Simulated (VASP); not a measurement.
Wanted: the native input for a VASP 6.6.1 run.

| Quantity | Value |
| --- | --- |
| Task | single point |
| Functional | slater exchange, lyp correlation |
| Potentials or basis | VASP PAW PBE potentials, release 64 (Mg, Pt, Si) |
| Cutoff | 520 eV |
| k mesh | 5 × 5 × 2, shifted |
| Occupations | gaussian, width 0.2577 eV |
| Spin | no spin polarisation |
| Dipole correction | no |
| Further INCAR settings | ALGO = Normal; EDIFF = 1e-06; NBANDS = 22 |

The structure of Mg4Si2Pt (a cell with a defect) lies in POSCAR:

```
Mg4Si2Pt
1.0
    2.1847580000      3.8169850000      0.0106370000
   -2.1912170000      3.8207140000      0.0025730000
    0.0161920000      0.0153140000      8.7728820000
Mg Pt Si
4 1 2
Direct
    0.2896360000      0.3809260000      0.5586680000
    0.6550640000      0.6935210000      0.0631150000
    0.3356970000      0.3153040000      0.9427310000
    0.6805560000      0.6975920000      0.4339750000
    0.6884050000      0.6948990000      0.7445580000
    0.0291630000      0.0165490000      0.2356690000
    0.0308940000      0.9918960000      0.7263560000
```

These files were run (other wordings do the same):

INCAR

```
SYSTEM = Mg4Si2Pt
ALGO = Normal
EDIFF = 1E-6
ENCUT = 520
GGA = LIBXC
GGA_COMPAT = .False.
ISIF = 2
ISMEAR = 0
LASPH = .True.
LCHARG = .True.
LELF = .True.
LIBXC1 = LDA_X
LIBXC2 = GGA_C_LYP
LREAL = .False.
LVHAR = .True.
LWAVE = .False.
NBANDS = 22
NELM = 120
PREC = Accurate
SIGMA = 0.2577
```

KPOINTS

```
Automatic mesh
0
Gamma
  5 5 2
  0 0.5 0.5
```

Potentials or basis: VASP PAW PBE potentials, release 64 (Mg, Pt, Si).

Command:

```bash
$ cat potpaw_PBE.64/Mg/POTCAR potpaw_PBE.64/Pt/POTCAR potpaw_PBE.64/Si/POTCAR > POTCAR
$ mpirun -np 1 vasp_std > vasp.out
```

Results of the run:

| Item | Value |
| --- | --- |
| Pressure | -7.7 GPa |
| Largest force | 1.674 eV/Å |
| Band gap on the k mesh | zero (bands 13 and 14 overlap by 1.20 eV) |

Caveat: the PAW data sets were made with another functional, which shifts forces and pressure a little; spin-orbit coupling is left out, which moves the levels of the heavy elements.

It took 100 s on 1 thread of AMD EPYC 7R43 64-Core Processor (Zen 3), with other jobs on the host, peak memory 0.29 GiB.
